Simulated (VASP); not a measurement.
Set up this calculation in VASP 6.6.1, as the native input.

| Item | Value |
| --- | --- |
| Task | single point |
| Functional | PBE |
| Potentials or basis | VASP PAW PBE potentials, release 64 (Be, S) |
| Cutoff | 600 eV |
| k mesh | 4 × 4 × 3 |
| Occupations | gaussian, width 0.2 eV |
| Spin | no spin polarisation |
| Dipole correction | no |
| Further INCAR settings | ALGO = Normal; EDIFF = 1e-06; NBANDS = 23 |

The structure of BeS2 lies in POSCAR:

```
BeS2
1.0
    1.7508961678     -3.3035425040      0.0000000000
    1.7508961678      3.3035425040      0.0000000000
    0.0000000000      0.0000000000      8.3943794118
Be S
2 4
Direct
   -0.0011406231      1.0011406231      0.7500000000
    1.0011406231     -0.0011406231      0.2500000000
    0.6770685002      0.3229314998      0.7500000000
    0.3229314998      0.6770685002      0.2500000000
    0.5000000000      0.5000000000      0.5000000000
    0.5000000000      0.5000000000      0.0000000000
```

The cell was generated, and may not be a known phase.

One way to write it, as run:

INCAR

```
SYSTEM = BeS2
PREC = Accurate ; ENCUT = 600
EDIFF = 1E-6 ; ISMEAR = 0
SIGMA = 0.2 ; LREAL = .FALSE.
LASPH = .TRUE. ; NELM = 120
ALGO = Normal ; ISIF = 2
LWAVE = .FALSE. ; LCHARG = .FALSE.
GGA = PE ; NBANDS = 23
GGA_COMPAT = .FALSE.
```

KPOINTS

```
regular mesh
0
G
  4 4 3
  0 0 0
```

Potentials or basis: VASP PAW PBE potentials, release 64 (Be, S).

Run with:

```console
$ cat potpaw_PBE.64/Be/POTCAR potpaw_PBE.64/S/POTCAR > POTCAR
$ mpirun -np 1 vasp_std > vasp.out
```

It gave:

```json
{
  "Pressure": "-0.2 GPa",
  "Largest force": "0.014 eV/Å",
  "Band gap on the k mesh": "zero (bands 14 and 15 overlap by 0.26 eV)"
}
```

Caveat: the k points lie up to 0.51 Å⁻¹ apart; semilocal functionals underestimate gaps, and a narrow one can read as zero.

Wall time 56 s on 1 thread of Intel Xeon 8481C (shared host), peak memory 0.24 GiB.
